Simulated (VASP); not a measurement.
Runs of VASP 6.6.1 on Hg. The structure is that of space group P6/mmm (No. 191), or close to it. The cells are those of the table. 

```tsv
cell	k mesh	gap on the mesh (eV)	pressure (GPa)
a = 5.235, b = 5.235, c = 2.983 Å, angles 90.0, 90.0, 120.0°, 3 atoms	9 × 9 × 14	none	(a)
a = 5.026, b = 5.026, c = 2.864 Å, angles 90.0, 90.0, 120.0°, 3 atoms	9 × 9 × 14	none	6.4
a = 5.098, b = 5.098, c = 2.905 Å, angles 90.0, 90.0, 120.0°, 3 atoms	9 × 9 × 14	none	3.1
a = 5.167, b = 5.167, c = 2.945 Å, angles 90.0, 90.0, 120.0°, 3 atoms	9 × 9 × 14	none	0.6
a = 5.167, b = 5.167, c = 2.945 Å, angles 90.0, 90.0, 120.0°, 3 atoms	7 × 7 × 10	none	0.6
```

Alike in all rows: task single point; level LDA; potentials or basis VASP PAW LDA potentials, release 64 (Hg); no spin polarisation; cutoff (eV) 520; smearing fermi-dirac 0.1 eV.

Task: Fill in the values left out.

Result: (a) -1.2.

Caveats: spin-orbit coupling is left out, which moves the levels of the heavy elements; the cell stands under pressure (at least some runs).

A k mesh can miss the band edges, and the runs leave out spin-orbit coupling on Hg.

A gap of «none» marks levels without a gap at the run's occupations.

Cost: 5 timed runs behind this (LDA single point; inputs of 3 atoms) needed 22 to 46 s of wall time each (median 42 s), on one MPI rank of Intel Xeon 6975P-C (Granite Rapids). Launch command: `mpirun -np 1 vasp_std > vasp.out`. The hosts were shared with other jobs.
